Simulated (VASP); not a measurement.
# Cu27O in VASP: notebook

Runs on Cu27O. Level: PBE+D3(BJ). Tasks: single point.

All numbers are computed with VASP 6.6.1; they aren't measurements. Logs are shortened: lines on timing, memory, paths and dates and some standing lists are left out, and cuts for length are marked.

### 1 The cell of the first run

The cell holds a slab with vacuum, 28 atoms: a = 7.658 Å, b = 7.658 Å, c = 20.668 Å, α = 90.00°, β = 90.00°, γ = 60.00°.

### 2 Single point, PBE+D3(BJ)

The input, INCAR:

```
SYSTEM = Cu27O
PREC = Accurate
ENCUT = 520
EDIFF = 1E-7
ISMEAR = 1
SIGMA = 0.1
LREAL = Auto
LASPH = .TRUE.
NELM = 80
ALGO = Normal
ISIF = 2
LWAVE = .FALSE.
LCHARG = .FALSE.
GGA = PE
IVDW = 12
NBANDS = 172
LUSENCCL = .FALSE.
```

The input, KPOINTS:

```
Automatic mesh
0
G
  4 4 1
  0 0 0
```

The input, POSCAR:

```
Cu27O
1.0
    7.6579660000      0.0000000000      0.0000000000
    3.8289830000      6.6319930000      0.0000000000
    0.0000000000      0.0000000000     20.6684690000
Cu O
27 1
Direct
    0.1111110000      0.1111110000      0.1209570000
    0.4444440000      0.1111110000      0.1209570000
    0.7777780000      0.1111110000      0.1209570000
    0.1111110000      0.4444440000      0.1209570000
    0.4444440000      0.4444440000      0.1209570000
    0.7777780000      0.4444440000      0.1209570000
    0.1111110000      0.7777780000      0.1209570000
    0.4444440000      0.7777780000      0.1209570000
    0.7777780000      0.7777780000      0.1209570000
   -0.1111110000      0.2222220000      0.2217980000
    0.2222220000      0.2222220000      0.2217980000
    0.5555560000      0.2222220000      0.2217980000
   -0.1111110000      0.5555560000      0.2217980000
    0.2222220000      0.5555560000      0.2217980000
    0.5555560000      0.5555560000      0.2217980000
   -0.1111110000      0.8888890000      0.2217980000
    0.2222220000      0.8888890000      0.2217980000
    0.5555560000      0.8888890000      0.2217980000
    0.0052527900      0.0055295100      0.3234757700
    0.3555865300     -0.0206723600      0.3218606200
    0.6747606800      0.0002947700      0.3199467600
   -0.0208523500      0.3557702900      0.3218268500
    0.3278616900      0.3282185200      0.3243783400
    0.6592063100      0.3339719000      0.3199749600
    0.0001058100      0.6749407900      0.3199588800
    0.3338053200      0.6593583900      0.3199616600
    0.6666748300      0.6667848700      0.3181436600
    0.1693035900      0.1693594100      0.3766333500
```

Potentials or basis: VASP PAW PBE potentials, release 64 (Cu, O).

Run with:

```console
> cat potpaw_PBE.64/Cu/POTCAR potpaw_PBE.64/O/POTCAR > POTCAR
> mpirun -np 1 vasp_std > vasp.out
```

OUTCAR:

```text
SYSTEM = Cu27O
   PREC = Accurate
   ENCUT = 520
   EDIFF = 1E-7
   ISMEAR = 1
   LREAL = Auto
   LASPH = .TRUE.
   NELM = 80
   ISIF = 2
   GGA = PE
   IVDW = 12
 IVDW          = 12

 ion  position               nearest neighbor table
   1  0.111  0.111  0.121-  17 2.55  11 2.55  10 2.55   4 2.55   8 2.55   6 2.55   7 2.55   2 2.55
                             3 2.55
   2  0.444  0.111  0.121-  18 2.55  11 2.55   4 2.55   5 2.55   8 2.55   1 2.55  12 2.55   9 2.55
                             3 2.55
   3  0.778  0.111  0.121-  16 2.55  12 2.55  10 2.55   6 2.55   9 2.55   7 2.55   1 2.55   5 2.55
                             2 2.55
   4  0.111  0.444  0.121-  11 2.55  13 2.55   1 2.55   2 2.55   5 2.55   6 2.55  14 2.55   9 2.55
                             7 2.55
   5  0.444  0.444  0.121-  12 2.55  14 2.55   2 2.55   4 2.55   7 2.55   3 2.55  15 2.55   8 2.55
                             6 2.55
   6  0.778  0.444  0.121-  10 2.55  15 2.55   3 2.55   1 2.55   4 2.55  13 2.55   9 2.55   8 2.55
                             5 2.55
   7  0.111  0.778  0.121-  14 2.55  16 2.55  17 2.55   3 2.55   1 2.55   8 2.55   9 2.55   5 2.55
                             4 2.55
   8  0.444  0.778  0.121-  15 2.55  17 2.55   1 2.55   2 2.55   7 2.55  18 2.55   5 2.55   6 2.55
                             9 2.55
   9  0.778  0.778  0.121-  13 2.55  18 2.55  16 2.55   3 2.55   7 2.55   4 2.55   2 2.55   6 2.55
                             8 2.55
  10  0.889  0.222  0.222-  24 2.54  19 2.55  22 2.55   6 2.55   1 2.55   3 2.55  17 2.55  16 2.55
                            12 2.55  11 2.55  15 2.55  13 2.55
  11  0.222  0.222  0.222-  23 2.54   4 2.55   2 2.55   1 2.55  17 2.55  10 2.55  13 2.55  18 2.55
                            14 2.55  12 2.55  20 2.62  22 2.62
[... 14 lines left out ...]
  19  0.005  0.006  0.323-  10 2.55  17 2.55  21 2.55  25 2.55  24 2.59  26 2.59  22 2.59  20 2.59
                            16 2.61
  20  0.356  0.979  0.322-  28 1.83  27 2.39  18 2.46  21 2.53  26 2.54  17 2.55  23 2.57  19 2.59
                            11 2.62
  21  0.675  0.000  0.320-  16 2.48  25 2.49  24 2.50  12 2.51  20 2.53  18 2.54  19 2.55  27 2.59
                            23 2.59
  22  0.979  0.356  0.322-  28 1.83  27 2.39  13 2.46  25 2.53  24 2.54  10 2.55  23 2.57  19 2.59
                            11 2.62
  23  0.328  0.328  0.324-  28 2.37  11 2.54  26 2.56  24 2.56  22 2.57  20 2.57  25 2.59  21 2.59
                            14 2.60  12 2.60
  24  0.659  0.334  0.320-  12 2.48  26 2.49  21 2.50  15 2.51  10 2.54  22 2.54  23 2.56  27 2.58
                            19 2.59
  25  0.000  0.675  0.320-  16 2.48  21 2.49  26 2.50  14 2.51  22 2.53  13 2.54  19 2.55  27 2.59
                            23 2.59
  26  0.334  0.659  0.320-  14 2.48  24 2.49  25 2.50  15 2.51  17 2.54  20 2.54  23 2.56  27 2.58
                            19 2.59
  27  0.667  0.667  0.318-  22 2.39  20 2.39  18 2.48  13 2.48  15 2.48  24 2.58  26 2.58  25 2.59
                            21 2.59
  28  0.169  0.169  0.377-  20 1.83  22 1.83  23 2.37

  LATTYP: Found a hexagonal cell.
 ALAT       =     7.6579659157
 C/A-ratio  =     2.6989502470

  Lattice vectors:

 A1 = (  -3.8289830000,  -6.6319930000,   0.0000000000)
 A2 = (   7.6579660000,   0.0000000000,   0.0000000000)
 A3 = (   0.0000000000,   0.0000000000,  20.6684690000)

Analysis of symmetry for initial positions (statically):
=====================================================================
 Subroutine PRICEL returns:
 Original cell was already a primitive cell.

 Routine SETGRP: Setting up the symmetry group for a
 hexagonal supercell.

 Subroutine GETGRP returns: Found  1 space group operations
 (whereof  1 operations were pure point group operations)
 out of a pool of 24 trial point group operations.

The static configuration has the point symmetry C_1 .

Analysis of symmetry for dynamics (positions and initial velocities):
=====================================================================
 Subroutine PRICEL returns:
 Original cell was already a primitive cell.

 Routine SETGRP: Setting up the symmetry group for a
 hexagonal supercell.

 Subroutine GETGRP returns: Found  1 space group operations
 (whereof  1 operations were pure point group operations)
 out of a pool of 24 trial point group operations.

The dynamic configuration has the point symmetry C_1 .

 Subroutine INISYM returns: Found  1 space group operations
 (whereof  1 operations are pure point group operations),
 and found     1 'primitive' translations

----------------------------------------------------------------------------------------

                                     Primitive cell

  volume of cell :    1049.7015

  direct lattice vectors                    reciprocal lattice vectors
     7.657966000  0.000000000  0.000000000     0.130582977 -0.075392118  0.000000000
     3.828983000  6.631993000  0.000000000     0.000000000  0.150784236  0.000000000
     0.000000000  0.000000000 20.668469000     0.000000000  0.000000000  0.048382877

  length of vectors
     7.657966000  7.657965916 20.668469000     0.150784235  0.150784236  0.048382877

  position of ions in fractional coordinates (direct lattice)
     0.111111000  0.111111000  0.120957000
     0.444444000  0.111111000  0.120957000
     0.777778000  0.111111000  0.120957000
     0.111111000  0.444444000  0.120957000
     0.444444000  0.444444000  0.120957000
     0.777778000  0.444444000  0.120957000
[... 20 lines left out ...]
     0.666674830  0.666784870  0.318143660
     0.169303590  0.169359410  0.376633350

  ion indices of the primitive-cell ions
   primitive index   ion index
                 1           1
                 2           2
                 3           3
                 4           4
                 5           5
                 6           6
[... 20 lines left out ...]
                27          27
                28          28

----------------------------------------------------------------------------------------

 KPOINTS: Automatic mesh

Automatic generation of k-mesh.
 Grid dimensions read from file:
 generate k-points for:    4    4    1

 Generating k-lattice:

  Cartesian coordinates                     Fractional coordinates (reciprocal lattice)
     0.032645744 -0.018848030  0.000000000     0.250000000  0.000000000  0.000000000
     0.000000000  0.037696059  0.000000000     0.000000000  0.250000000  0.000000000
     0.000000000  0.000000000  0.048382877     0.000000000  0.000000000  1.000000000

  Length of vectors
     0.037696059  0.037696059  0.048382877

  Shift w.r.t. Gamma in fractional coordinates (k-lattice)
     0.000000000  0.000000000  0.000000000

 Subroutine IBZKPT returns following result:
 ===========================================

 Found     10 irreducible k-points:

 Following reciprocal coordinates:
            Coordinates               Weight
  0.000000  0.000000  0.000000      1.000000
  0.250000  0.000000  0.000000      2.000000
  0.250000  0.250000  0.000000      2.000000
  0.000000  0.250000  0.000000      2.000000
  0.500000  0.000000  0.000000      1.000000
  0.500000  0.500000  0.000000      1.000000
  0.000000  0.500000  0.000000      1.000000
  0.500000  0.250000  0.000000      2.000000
  0.250000  0.500000  0.000000      2.000000
 -0.250000  0.250000  0.000000      2.000000
   k-points           NKPTS =     10   k-points in BZ     NKDIM =     10   number of bands    NBANDS=    172
   number of dos      NEDOS =    301   number of ions     NIONS =     28
   total plane-waves  NPLWV = 576000
   dimension x,y,z NGX =    60 NGY =   60 NGZ =  160
   dimension x,y,z NGXF=   120 NGYF=  120 NGZF=  320
   ions per type =              27   1
   NGX,Y,Z   is equivalent  to a cutoff of  13.03, 13.03, 12.87 a.u.
   NGXF,Y,Z  is equivalent  to a cutoff of  26.05, 26.05, 25.74 a.u.
 SYSTEM =  Cu27O
   PREC   = accura    normal or accurate (medium, high low for compatibility)
   ISTART =      0    job   : 0-new  1-cont  2-samecut
   ICHARG =      2    charge: 1-file 2-atom 10-const
   ISPIN  =      1    spin polarized calculation?
   LNONCOLLINEAR =      F non collinear calculations
   LSORBIT =      F    spin-orbit coupling
   LASPH  =      T    aspherical Exc in radial PAW
   ENCUT  =  520.0 eV  38.22 Ry    6.18 a.u.  14.24 14.24 38.43*2*pi/ulx,y,z
   NELM   =     80;   NELMIN=  2; NELMDL= -5     # of ELM steps
   EDIFF  = 0.1E-06   stopping-criterion for ELM
   LREAL  =      T    real-space projection
   EDIFFG = 0.1E-05   stopping-criterion for IOM
   NSW    =      0    number of steps for IOM
   IBRION =     -1    ionic relax: 0-MD 1-quasi-New 2-CG
   NFREE  =      0    steps in history (QN), initial steepest desc. (CG)
   ISIF   =      2    stress and relaxation
   ISYM   =      2    0-nonsym 1-usesym 2-fastsym
   POTIM  = 0.5000    time-step for ionic-motion
   TEBEG  =    0.0;   TEEND  =   0.0 temperature during run
   PSTRESS=    0.0 pullay stress
   NELECT =     303.0000    total number of electrons
   NUPDOWN=      -1.0000    fix difference up-down
   EMIN   =  10.00;   EMAX   =-10.00  energy-range for DOS
   EFERMI =   0.00;   METHOD = LEGACY
   ISMEAR =     1;   SIGMA  =   0.10  broadening in eV -4-tet -1-fermi 0-gaus
   EFERMI_NEDOS =   21; number of points for ismear=-14 and -15
   IALGO  =     38    algorithm
   IMIX   =      4    mixing-type and parameters
     AMIX     =   0.40;   BMIX     =  1.00
     AMIX_MAG =   1.60;   BMIX_MAG =  1.00
  volume/ion in A,a.u.               =      37.49       252.99
  Fermi-wavevector in a.u.,A,eV,Ry     =   1.081933  2.044557 15.926700  1.170579
  Thomas-Fermi vector in A             =   2.217962
   LORBIT       =      0    0 simple, 1 ext, 2 COOP (PROOUT), +10 PAW based schemes
   GGA     = PE    functional components
   LHFCALC =     F    Hartree Fock is set to
   AEXX    =    0.0000 exact exchange contribution
   IVDW    =    12    specifies the selected vdW correction
   LEPSILON=     F    determine dielectric tensor
   LRPA    =     F    only Hartree local field effects (RPA)
 non-spin polarized calculation
 Methfessel and Paxton  Order N= 1 SIGMA  =   0.10
  energy-cutoff  :      520.00
  volume of cell :     1049.70
 maximum number of plane-waves:     28286
 NGX is ok and might be reduce to    60

 number of electron     302.9999938 magnetization

 Free energy of the ion-electron system (eV)
  ---------------------------------------------------
  ext. energy  EPLUGINS =         0.00000000
  ---------------------------------------------------
  free energy    TOTEN  =       -98.37399755 eV

  energy without entropy =      -98.35258199  energy(sigma->0) =      -98.36685903

 E-fermi :  -1.0668     XC(G=0):  -4.7733

 val. band max:       -1.0714822493   @ k =   0.5000   0.5000   0.0000
 cond. band min:      -1.0664399920   @ k =   0.5000   0.2500   0.0000
 fundamental gap:      0.0050422573
 Fermi energy:        -1.0667689236

 k-point     1 :       0.0000    0.0000    0.0000
  band No.  band energies     occupation
      1     -19.0843      2.00000
      2      -9.7042      2.00000
      3      -7.6560      2.00000
      4      -6.9995      2.00000
      5      -6.8198      2.00000
      6      -6.8194      2.00000
[... 1649 lines left out ...]
    162       1.2143      0.00000
    163       1.2737      0.00000
 [bands above 163 left out]

------------------------ aborting loop because EDIFF is reached ----------------------------------------

 Edisp (eV)  -10.53350

 E8    (eV) :    -4.7238

  FORCE on cell =-STRESS in cart. coord.  units (eV):
  Direction    XX          YY          ZZ          XY          YZ          ZX
  --------------------------------------------------------------------------------------
  -------------------------------------------------------------------------------------
  Total     -14.34763   -11.69205    -1.91300    -2.29035     0.02254     0.03912
  in kB     -21.89904   -17.84578    -2.91984    -3.49580     0.03441     0.05971
  external pressure =      -14.22 kB  Pullay stress =        0.00 kB

 VOLUME and BASIS-vectors are now :
 -----------------------------------------------------------------------------
  energy-cutoff  :      520.00
  volume of cell :     1049.70
      direct lattice vectors                 reciprocal lattice vectors
     7.657966000  0.000000000  0.000000000     0.130582977 -0.075392118  0.000000000
     3.828983000  6.631993000  0.000000000     0.000000000  0.150784236  0.000000000
     0.000000000  0.000000000 20.668469000     0.000000000  0.000000000  0.048382877

 POSITION                                       TOTAL-FORCE (eV/Angst)
 -----------------------------------------------------------------------------------
      1.27633      0.73689      2.50000        -0.071138     -0.041135      0.079457
      3.82898      0.73689      2.50000         0.038711     -0.017025      0.123775
      6.38164      0.73689      2.50000         0.007226      0.039956      0.108759
      2.55265      2.94755      2.50000         0.004665      0.041953      0.123770
      5.10531      2.94755      2.50000        -0.016713     -0.009732      0.104043
      7.65797      2.94755      2.50000         0.032474     -0.048955      0.105173
[... 20 lines left out ...]
      7.65848      4.42211      6.57554        -0.000269      0.002501      0.015184
      1.94500      1.12319      7.78443        -0.006912      0.008608      0.148866
 -----------------------------------------------------------------------------------
    total drift:                                0.000335      0.000799     -0.018479

  FREE ENERGIE OF THE ION-ELECTRON SYSTEM (eV)
  ---------------------------------------------------
  free  energy   TOTEN  =      -108.9075013980 eV

  energy  without entropy=     -108.8860858324  energy(sigma->0) =     -108.90036288
```

Wall time 13 min (1 × NVIDIA H100 80GB with 1 thread of AMD EPYC 7R13 (Zen 3), shared host); peak memory 2.4 GiB.

What came out:

```
Free energy                : -108.9075 eV
Largest force              : 0.298 eV/Å
Band gap on the k mesh     : zero (an odd number of electrons rules out a gap without spin polarisation)
Dispersion energy per atom : -0.376 eV
```

Forces on the atoms (eV/Å):
```
Cu  -0.071 -0.041  0.079
Cu   0.039 -0.017  0.124
Cu   0.007  0.040  0.109
Cu   0.005  0.042  0.124
Cu  -0.017 -0.010  0.104
Cu   0.032 -0.049  0.105
Cu   0.038 -0.014  0.109
Cu  -0.026  0.053  0.105
Cu  -0.018 -0.011  0.148
Cu   0.012  0.011 -0.084
Cu   0.040  0.023 -0.115
Cu  -0.178  0.006 -0.036
Cu   0.056 -0.103 -0.274
Cu  -0.085 -0.156 -0.036
Cu  -0.008 -0.004 -0.201
Cu   0.210  0.122 -0.082
Cu   0.015  0.006 -0.083
Cu  -0.063  0.102 -0.273
Cu   0.020  0.008  0.027
Cu   0.053 -0.103 -0.060
Cu  -0.001  0.003  0.019
Cu  -0.057  0.086 -0.049
Cu  -0.001 -0.005  0.022
Cu   0.002 -0.004  0.017
Cu   0.003 -0.001  0.018
Cu  -0.001  0.005  0.018
Cu   0.000  0.003  0.015
O   -0.007  0.009  0.149
```

Caveat: there is no dipole correction, which matters where the two faces differ.

(Part 1 of 2 ends here.)
